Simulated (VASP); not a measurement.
The system is SiNi2.

```
CELL_PARAMETERS angstrom
3.91193 0.00000 0.00000
-1.95596 3.38783 0.00000
0.00000 0.00000 4.99145
ATOMIC_POSITIONS crystal
Si 0.33333 0.66667 0.75000
Si 0.66667 0.33333 0.25000
Ni 0.00000 0.00000 0.00000
Ni 0.00000 0.00000 0.50000
Ni 0.33333 0.66667 0.25000
Ni 0.66667 0.33333 0.75000
```

| Quantity | Value |
| --- | --- |
| Program | VASP 6.6.1 |
| Task | relaxation of cell and atoms |
| Functional | PBE |
| Dispersion | D3(BJ) |
| Potentials or basis | VASP PAW PBE potentials, release 64 (Si, Ni) |
| Cutoff | 600 eV |
| k mesh | 12 × 12 × 8 |
| Occupations | gaussian, width 0.1 eV |
| Spin | no spin polarisation |

At the start: pressure -7.3 GPa; volume 11.03 Å³/atom.

Problem. How do energy, volume and symmetry change on relaxing?

Solution. Over 12 steps the energy falls by 9.4 meV/atom and the volume is 10.63 Å³/atom (-3.6 %); space group P6_3/mmc (No. 194, to 0.1 Å) before and after.

Step by step:
```csv
step,energy change (eV),largest force (eV/Å),pressure (GPa),volume (Å³)
1,0.0000,0.0000,-7.34,66.15
2,0.0104,0.0000,9.32,61.44
3,-0.0556,0.0000,0.17,63.82
4,-0.0555,0.0000,-0.11,63.87
5,-0.0565,0.0000,-0.17,63.84
6,-0.0565,0.0000,-0.18,63.83
7,-0.0565,0.0000,-0.19,63.83
8,-0.0565,0.0000,0.32,63.72
9,-0.0566,0.0000,0.09,63.77
10,-0.0566,0.0000,-0.09,63.79
11,-0.0566,0.0000,-0.08,63.78
12,-0.0566,0.0000,0.02,63.77
```

Final structure:
```
Si Ni
1.0
     3.87135    0.00000    0.00000
    -1.93567    3.35269    0.00000
     0.00000    0.00000    4.91341
Si Ni
2 4
Direct
  0.33333 0.66667 0.75000
  0.66667 0.33333 0.25000
  0.00000 0.00000 0.00000
  0.00000 0.00000 0.50000
  0.33333 0.66667 0.25000
  0.66667 0.33333 0.75000
```

Time and hardware: the PBE+D3(BJ) cell relaxation behind this (6 atoms in its input) took 23 min of wall time on one MPI rank of AMD EPYC 9755. Launch command: `mpirun -np 1 vasp_std > vasp.out`. The host was shared with other jobs, which can slow a run.
